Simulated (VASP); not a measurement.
Set up this calculation in VASP 6.6.1, as the native input.

- Task: single point
- Functional: PBE
- Potentials or basis: VASP PAW PBE potentials, release 64 (Al, B, W_sv)
- Cutoff: 500 eV
- k mesh: 5 × 5 × 3
- Occupations: gaussian, width 0.2 eV
- Spin: no spin polarisation
- Dipole correction: no
- Further INCAR settings: ALGO = Normal; EDIFF = 1e-06; NBANDS = 24

The structure of Al3B2W lies in POSCAR:

```
Al3B2W
1.0
    4.0831668972     -0.0000000031      0.0000000000
   -2.0415834459      3.5361262624      0.0000000000
    0.0000000000      0.0000000000      4.9766671298
Al B W
3 2 1
Direct
    0.3333333333      0.6666666667      0.2576395896
    0.6666666667      0.3333333333      0.7423604104
    0.0000000000      0.0000000000      0.0000000000
    0.3333333333      0.6666666667      0.7502597184
    0.6666666667      0.3333333333      0.2497402816
    0.0000000000      0.0000000000      0.5000000000
```

The input as run:

INCAR

```
SYSTEM = Al3B2W
ALGO     = Normal         ! electronic algorithm
EDIFF    = 1E-6           ! SCF threshold, eV
ENCUT    = 500            ! plane-wave cutoff, eV
GGA      = PE             ! functional
GGA_COMPAT= .False.      
ISIF     = 2              ! what is computed and relaxed
ISMEAR   = 0              ! smearing method
LASPH    = .True.         ! aspherical terms in the spheres
LCHARG   = .False.        ! write CHGCAR
LREAL    = .False.        ! projectors in reciprocal space
LWAVE    = .False.        ! write WAVECAR
NBANDS   = 24             ! bands
NELM     = 120            ! most SCF steps
PREC     = Accurate       ! precision mode
SIGMA    = 0.2            ! smearing width, eV
```

KPOINTS

```
k-points
0
Gamma
  5 5 3
  0 0 0
```

Potentials or basis: VASP PAW PBE potentials, release 64 (Al, B, W_sv).

Run with:

```sh
$ cat potpaw_PBE.64/Al/POTCAR potpaw_PBE.64/B/POTCAR potpaw_PBE.64/W_sv/POTCAR > POTCAR
$ mpirun -np 1 vasp_std > vasp.out
```

Results of the run:

```
Pressure      : -0.1 GPa
Largest force : 0.021 eV/Å
```

Caveat: the k points lie up to 0.42 Å⁻¹ apart.

Run time: 9.6 s on 1 thread of Intel(R) Xeon(R) 6975P-C (Granite Rapids), on a shared host, peak memory 0.18 GiB.
